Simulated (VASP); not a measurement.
Runs of VASP 6.6.1 on Cu3Pd. The structure is that of space group Pm-3m (No. 221), or close to it. The cells are those of the table. 

| task | cell | gap on the mesh (eV) | pressure (GPa) |
| --- | --- | --- | --- |
| single point | a = 3.770, b = 3.770, c = 3.731 Å, 4 atoms | none | -11.4 |
| single point | a = 3.697, b = 3.697, c = 3.732 Å, 4 atoms | none | -6.5 |
| single point | a = 3.721, b = 3.721, c = 3.683 Å, 4 atoms | none | -6.5 |
| electric field gradients | a = 3.647, b = 3.647, c = 3.610 Å, 4 atoms | none | (a) |

Alike in all rows: level PBEsol; potentials or basis VASP PAW PBE potentials, release 64 (Cu, Pd); no spin polarisation; k mesh 11 × 11 × 11; cutoff (eV) 520; smearing fermi-dirac 0.05 eV.

Estimate the missing entries.

(a) 3.5.

Caveats: the PAW data sets were made with another functional, which shifts forces and pressure a little; the cell stands under tension (at least some runs); the cell stands under pressure (at least some runs).

A k mesh can miss the band edges, and the runs leave out spin-orbit coupling on Pd.

A gap of «none» marks levels without a gap at the run's occupations.

Cost: 4 timed runs behind this (inputs of 4 atoms) took 95 s to 1.9 min of wall time each, on one MPI rank of Intel Xeon 8481C. Launch command: `mpirun -np 1 vasp_std > vasp.out`. The hosts were shared with other jobs.
